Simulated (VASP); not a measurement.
# In3Ga5As8 (R3m) in VASP: single point with r2SCAN

Aim: the single point of In3Ga5As8 with r2SCAN.

Everything below comes from runs of VASP 6.6.1. Logs are shortened: lines on timing, memory, paths and dates and some standing lists are left out, and cuts for length are marked.

### Step 1. The cell of the first run

It takes space group R3m (No. 160, trigonal). Conventional cell: a = 8.210 Å, b = 8.210 Å, c = 20.110 Å, α = 90.00°, β = 90.00°, γ = 120.00°. Within 3.4 Å of In (site symmetry m) lie 4 As at 2.56 to 2.60 Å. Within 3.2 Å of Ga (site symmetry 3m) lie 4 As at 2.41 to 2.48 Å. Within 3.2 Å of Ga (site symmetry m) lie 4 As at 2.45 to 2.51 Å. Within 3.2 Å of Ga (site symmetry 3m) lie 4 As at 2.45 to 2.51 Å. As (site symmetry 3m) has 1 Ga at 2.41 Å and 3 In at 2.56 Å within 3.2 Å. As (site symmetry m) has 3 Ga at 2.48 Å and 1 In at 2.60 Å within 3.3 Å. As (site symmetry m) has 2 Ga at 2.45 Å and 2 In at 2.58 Å within 3.2 Å. Within 3.3 Å of As (site symmetry 3m) lie 4 Ga at 2.51 Å.

### Step 2. Single point, r2SCAN, non-collinear spin, zero start, spin-orbit coupling

The input, POSCAR:

```
In3Ga5As8
1.0
    0.0000000000      5.8052000000      5.8052000000
    5.8052000000      0.0000000000      5.8052000000
    5.8052000000      5.8052000000      0.0000000000
In Ga As
3 5 8
Direct
   -0.0000727132     -0.0000727132     -0.0014600198
   -0.0000727132      0.5016054462     -0.0014600198
    0.5016054462     -0.0000727132     -0.0014600198
   -0.0005740746     -0.0005740746      0.5017222239
    0.0000597414      0.4998922867      0.5001556851
    0.4998922867      0.0000597414      0.5001556851
    0.5003172301      0.5003172301     -0.0009516903
    0.4998922867      0.4998922867      0.5001556851
    0.1194311163      0.1194311163      0.1417066511
    0.1298783231      0.1298783231      0.6105698766
    0.1354352143      0.6147263777      0.1351120304
    0.1298783231      0.6296734773      0.6105698766
    0.6147263777      0.1354352143      0.1351120304
    0.6296734773      0.1298783231      0.6105698766
    0.6147263777      0.6147263777      0.1351120304
    0.6252033006      0.6252033006      0.6243900983
```

The input, INCAR.step1:

```
  ALGO = Normal
  EDIFF = 1E-5
  ENCUT = 550
  GGA = PE
  GGA_COMPAT = False
  ISMEAR = 0
  KPAR = 4
  LASPH = True
  LCHARG = False
  LREAL = False
  LSORBIT = True
  LWAVE = True
  MAGMOM = 0 0 0 0 0 0 0 0 0 0 0 0 0 0 0 0 0 0 0 0 0 0 0 0 0 0 0 0 0 0 0 0 0 0 0 0 0 0 0 0 0 0 0 0 0 0 0 0
  NBANDS = 170
  NELM = 200
  PREC = Accurate
  SIGMA = 0.01
```

The input, INCAR.step2:

```
  ALGO = Normal
  EDIFF = 1E-6
  ENCUT = 550
  GGA_COMPAT = False
  ISIF = 2
  ISMEAR = 0
  ISTART = 1
  KPAR = 4
  LASPH = True
  LCHARG = True
  LMIXTAU = True
  LORBIT = 11
  LORBMOM = True
  LREAL = False
  LSORBIT = True
  LVHAR = True
  LWAVE = False
  MAGMOM = 0 0 0 0 0 0 0 0 0 0 0 0 0 0 0 0 0 0 0 0 0 0 0 0 0 0 0 0 0 0 0 0 0 0 0 0 0 0 0 0 0 0 0 0 0 0 0 0
  METAGGA = R2SCAN
  NBANDS = 170
  NELM = 200
  PREC = Accurate
  SIGMA = 0.01
```

The input, KPOINTS:

```
k-points
0
Gamma
  3 3 3
```

Potentials or basis: VASP PAW PBE potentials, release 64 (In_d, Ga_d, As).

Run with:

```console
$ cat potpaw_PBE.64/In_d/POTCAR potpaw_PBE.64/Ga_d/POTCAR potpaw_PBE.64/As/POTCAR > POTCAR
$ cp INCAR.step1 INCAR
$ mpirun -np 4 vasp_ncl > vasp.out
$ cp INCAR.step2 INCAR
$ mpirun -np 4 vasp_ncl > vasp.out
```

OUTCAR:

```text
EDIFF = 1E-6
   ENCUT = 550
   ISIF = 2
   ISMEAR = 0
   ISTART = 1
   LASPH = True
   LORBIT = 11
   LREAL = False
   LSORBIT = True
   METAGGA = R2SCAN
   NELM = 200
   PREC = Accurate

 ion  position               nearest neighbor table
   1  1.000  1.000  0.999-   9 2.56  11 2.58  13 2.58  10 2.60
   2  1.000  0.502  0.999-   9 2.56  15 2.58  11 2.58  12 2.60
   3  0.502  1.000  0.999-   9 2.56  15 2.58  13 2.58  14 2.60
   4  0.999  0.999  0.502-   9 2.41  12 2.48  14 2.48  10 2.48
   5  0.000  0.500  0.500-  11 2.45  10 2.48  12 2.48  16 2.51
   6  0.500  0.000  0.500-  13 2.45  10 2.48  14 2.48  16 2.51
[... 8 lines left out ...]
  15  0.615  0.615  0.135-   7 2.45   8 2.45   2 2.58   3 2.58
  16  0.625  0.625  0.624-   7 2.51   6 2.51   5 2.51   8 2.51

  LATTYP: Found a face centered cubic cell.
 ALAT       =    11.6104000000

  Lattice vectors:

 A1 = (   0.0000000000,   5.8052000000,   5.8052000000)
 A2 = (   5.8052000000,   0.0000000000,   5.8052000000)
 A3 = (   5.8052000000,   5.8052000000,   0.0000000000)

Analysis of symmetry for initial positions (statically):
=====================================================================
 Subroutine PRICEL returns:
 Original cell was already a primitive cell.

 Routine SETGRP: Setting up the symmetry group for a
 face centered cubic supercell.

 Subroutine GETGRP returns: Found  6 space group operations
 (whereof  2 operations were pure point group operations)
 out of a pool of 48 trial point group operations.

The static configuration has the point symmetry C_1h.
 The point group associated with its full space group is C_3v.

Analysis of symmetry for dynamics (positions and initial velocities):
=====================================================================
 Subroutine PRICEL returns:
 Original cell was already a primitive cell.

 Routine SETGRP: Setting up the symmetry group for a
 face centered cubic supercell.

 Subroutine GETGRP returns: Found  6 space group operations
 (whereof  2 operations were pure point group operations)
 out of a pool of 48 trial point group operations.

The dynamic configuration has the point symmetry C_1h.
 The point group associated with its full space group is C_3v.

Analysis of structural, dynamic, and magnetic symmetry:
=====================================================================
 Subroutine PRICEL returns:
 Original cell was already a primitive cell.

 Routine SETGRP: Setting up the symmetry group for a
 face centered cubic supercell.

 Subroutine GETGRP returns: Found  6 space group operations
 (whereof  2 operations were pure point group operations)
 out of a pool of 48 trial point group operations.

The overall configuration has the point symmetry C_1h.
 The point group associated with its full space group is C_3v.

 Subroutine INISYM returns: Found  6 space group operations
 (whereof  2 operations are pure point group operations),
 and found     1 'primitive' translations

----------------------------------------------------------------------------------------

                                     Primitive cell

  volume of cell :     391.2745

  direct lattice vectors                    reciprocal lattice vectors
     0.000000000  5.805200000  5.805200000    -0.086129677  0.086129677  0.086129677
     5.805200000  0.000000000  5.805200000     0.086129677 -0.086129677  0.086129677
     5.805200000  5.805200000  0.000000000     0.086129677  0.086129677 -0.086129677

  length of vectors
     8.209792572  8.209792572  8.209792572     0.149180976  0.149180976  0.149180976

  position of ions in fractional coordinates (direct lattice)
     0.999927287  0.999927287  0.998539980
     0.999927287  0.501605446  0.998539980
     0.501605446  0.999927287  0.998539980
     0.999425925  0.999425925  0.501722224
     0.000059741  0.499892287  0.500155685
     0.499892287  0.000059741  0.500155685
[... 8 lines left out ...]
     0.614726378  0.614726378  0.135112030
     0.625203301  0.625203301  0.624390098

  ion indices of the primitive-cell ions
[... 1726 lines left out ...]
  -------------------------------------------------------------------------------------
  Total        2.9754949      2.9754949      2.9754949      0.1858495     -0.1858495     -0.1858495
  in kB       12.1839537     12.1839537     12.1839537      0.7610100     -0.7610100     -0.7610100
  external PRESSURE =      12.1839537 kB  Pullay stress =       0.0000000 kB

 VOLUME and BASIS-vectors are now :
 -----------------------------------------------------------------------------
  energy-cutoff  :      550.00
  volume of cell :      391.27
      direct lattice vectors                 reciprocal lattice vectors
     0.000000000  5.805200000  5.805200000    -0.086129677  0.086129677  0.086129677
     5.805200000  0.000000000  5.805200000     0.086129677 -0.086129677  0.086129677
     5.805200000  5.805200000  0.000000000     0.086129677  0.086129677 -0.086129677

 POSITION                                       TOTAL-FORCE (eV/Angst)
 -----------------------------------------------------------------------------------
     11.60150     11.60150     11.60956         0.035292      0.035292     -0.003399
      8.70864     11.60150      8.71670         0.003399      0.035292     -0.035292
     11.60150      8.70864      8.71670         0.035292      0.003399     -0.035292
      8.71447      8.71447     11.60373        -0.035287     -0.035287      0.035287
      5.80548      2.90385      2.90232        -0.032875      0.008126      0.032875
      2.90385      5.80548      2.90232         0.008126     -0.032875      0.032875
[... 8 lines left out ...]
      4.35296      4.35296      7.13722        -0.005583     -0.005583      0.009883
      7.25414      7.25414      7.25886         0.005614      0.005614     -0.005614
 -----------------------------------------------------------------------------------
    total drift:                               -0.005866     -0.005866      0.005851

  FREE ENERGIE OF THE ION-ELECTRON SYSTEM (eV)
  ---------------------------------------------------
  free  energy   TOTEN  =      -249.0181525840 eV

  energy  without entropy=     -249.0181525840  energy(sigma->0) =     -249.01815258

 orbital moment (x)

 # of ion     p       d       tot
 ----------------------------------------
  1        -0.000   0.000  -0.000
  2         0.000   0.000   0.000
  3         0.000  -0.000   0.000
  4        -0.000   0.000  -0.000
  5         0.000   0.000   0.000
  6         0.000   0.000   0.000
[... 8 lines left out ...]
 15        -0.000   0.000  -0.000
 16         0.000   0.000   0.000
 ----------------------------------------
            0.000   0.000   0.000

 orbital moment (y)

 # of ion     p       d       tot
 ----------------------------------------
  1         0.000  -0.000   0.000
  2        -0.000   0.000  -0.000
  3         0.000   0.000   0.000
  4        -0.000   0.000   0.000
  5        -0.000  -0.000  -0.000
  6        -0.000  -0.000  -0.000
[... 8 lines left out ...]
 15         0.000  -0.000   0.000
 16         0.000   0.000   0.000
 ----------------------------------------
            0.000  -0.000   0.000

 orbital moment (z)

 # of ion     p       d       tot
 ----------------------------------------
  1         0.000   0.000   0.000
  2        -0.000   0.000  -0.000
  3         0.000  -0.000   0.000
  4         0.000  -0.000  -0.000
  5         0.000   0.000   0.000
  6        -0.000  -0.000  -0.000
[... 8 lines left out ...]
 15        -0.000  -0.000  -0.000
 16         0.000   0.000   0.000
 ----------------------------------------
           -0.000   0.000  -0.000

 Spin-Orbit-Coupling matrix elements

 Ion:    1  E_soc:     -0.0707145
 l=   1
     0.0000000    -0.0054850    -0.0055031
    -0.0054850     0.0000000    -0.0054850
    -0.0055031    -0.0054850     0.0000000
 l=   2
     0.0000000    -0.0012917     0.0000000    -0.0012917    -0.0050007
    -0.0012917     0.0000000    -0.0037550    -0.0012882    -0.0012510
     0.0000000    -0.0037550     0.0000000    -0.0037550     0.0000000
    -0.0012917    -0.0012882    -0.0037550     0.0000000    -0.0012510
    -0.0050007    -0.0012510     0.0000000    -0.0012510     0.0000000
 l=   3
     0.0000000     0.0000000     0.0000000     0.0000000     0.0000000     0.0000000     0.0000000
     0.0000000     0.0000000     0.0000000     0.0000000     0.0000000     0.0000000     0.0000000
     0.0000000     0.0000000     0.0000000     0.0000000     0.0000000     0.0000000     0.0000000
     0.0000000     0.0000000     0.0000000     0.0000000     0.0000000     0.0000000     0.0000000
[... 289 lines left out ...]
 l=   2
     0.0000000    -0.0000037     0.0000000    -0.0000037    -0.0000033
    -0.0000037     0.0000000    -0.0000025    -0.0000037    -0.0000008
     0.0000000    -0.0000025     0.0000000    -0.0000025     0.0000000
    -0.0000037    -0.0000037    -0.0000025     0.0000000    -0.0000008
    -0.0000033    -0.0000008     0.0000000    -0.0000008     0.0000000
 l=   3
     0.0000000     0.0000000     0.0000000     0.0000000     0.0000000     0.0000000     0.0000000
     0.0000000     0.0000000     0.0000000     0.0000000     0.0000000     0.0000000     0.0000000
     0.0000000     0.0000000     0.0000000     0.0000000     0.0000000     0.0000000     0.0000000
     0.0000000     0.0000000     0.0000000     0.0000000     0.0000000     0.0000000     0.0000000
     0.0000000     0.0000000     0.0000000     0.0000000     0.0000000     0.0000000     0.0000000
     0.0000000     0.0000000     0.0000000     0.0000000     0.0000000     0.0000000     0.0000000
     0.0000000     0.0000000     0.0000000     0.0000000     0.0000000     0.0000000     0.0000000

 total charge

# of ion       s       p       d       tot
------------------------------------------
    1        0.836   0.826   9.895  11.557
    2        0.836   0.826   9.895  11.557
    3        0.836   0.826   9.895  11.557
    4        0.843   0.766   9.999  11.608
    5        0.844   0.749   9.994  11.586
    6        0.844   0.749   9.994  11.586
[... 8 lines left out ...]
   15        1.205   1.649   0.029   2.882
   16        1.206   1.585   0.027   2.818
--------------------------------------------------
tot         16.367  19.320  79.890 115.578

 magnetization (x)

# of ion       s       p       d       tot
------------------------------------------
    1        0.000  -0.000   0.000  -0.000
    2        0.000   0.000   0.000   0.000
    3       -0.000   0.000  -0.000   0.000
    4        0.000   0.000   0.000   0.000
    5        0.000   0.000   0.000   0.000
    6        0.000   0.000   0.000   0.000
[... 8 lines left out ...]
   15        0.000   0.000   0.000   0.000
   16        0.000   0.000   0.000   0.000
--------------------------------------------------
tot         -0.000  -0.000  -0.000  -0.000

 magnetization (y)

# of ion       s       p       d       tot
------------------------------------------
    1       -0.000   0.000  -0.000   0.000
    2        0.000  -0.000   0.000  -0.000
    3        0.000   0.000   0.000   0.000
    4        0.000   0.000   0.000   0.000
    5        0.000   0.000   0.000   0.000
    6       -0.000  -0.000  -0.000  -0.000
[... 8 lines left out ...]
   15       -0.000  -0.000  -0.000  -0.000
   16        0.000   0.000   0.000   0.000
--------------------------------------------------
tot          0.000   0.000  -0.000   0.000

 magnetization (z)

# of ion       s       p       d       tot
------------------------------------------
    1        0.000  -0.000   0.000   0.000
    2        0.000  -0.000   0.000  -0.000
    3       -0.000   0.000  -0.000   0.000
    4        0.000   0.000   0.000   0.000
    5        0.000   0.000   0.000   0.000
    6       -0.000  -0.000  -0.000  -0.000
[... 8 lines left out ...]
   15        0.000   0.000   0.000   0.000
   16        0.000   0.000   0.000   0.000
--------------------------------------------------
tot          0.000   0.000   0.000   0.000
```

It took 38 min on 4 MPI ranks of Intel Xeon 6975P-C (Granite Rapids), shared host; peak memory 2.7 GiB.

Results:

```yaml
Free_energy: -249.0182 eV
Pressure: 1.2 GPa
Largest_force: 0.079 eV/Å
Net_moment: 0.00 μB per cell
Valence_electrons_inside_the_program's_atomic_spheres: In 11.56; Ga 11.61, 11.59 (each value once); As 2.91, 2.85, 2.88, 2.82 (each value once)
```

Forces on the atoms (eV/Å):
```
In   0.035  0.035 -0.003
In   0.003  0.035 -0.035
In   0.035  0.003 -0.035
Ga  -0.035 -0.035  0.035
Ga  -0.033  0.008  0.033
Ga   0.008 -0.033  0.033
Ga   0.045  0.045 -0.045
Ga  -0.033 -0.033 -0.008
As   0.000  0.000  0.000
As  -0.007 -0.007 -0.003
As  -0.006 -0.010  0.006
As   0.003 -0.007  0.007
As  -0.010 -0.006  0.006
As  -0.007  0.003  0.007
As  -0.006 -0.006  0.010
As   0.006  0.006 -0.006
```

Moments on the atoms (μB; x, y, z):
```
In  0.00 0.00 0.00
In  0.00 0.00 0.00
In  0.00 0.00 0.00
Ga  0.00 0.00 0.00
Ga  0.00 0.00 0.00
Ga  0.00 0.00 0.00
Ga  0.00 0.00 0.00
Ga  0.00 0.00 0.00
As  0.00 0.00 0.00
As  0.00 0.00 0.00
As  0.00 0.00 0.00
As  0.00 0.00 0.00
As  0.00 0.00 0.00
As  0.00 0.00 0.00
As  0.00 0.00 0.00
As  0.00 0.00 0.00
```

Caveat: the PAW data sets were made with another functional, which shifts forces and pressure a little.
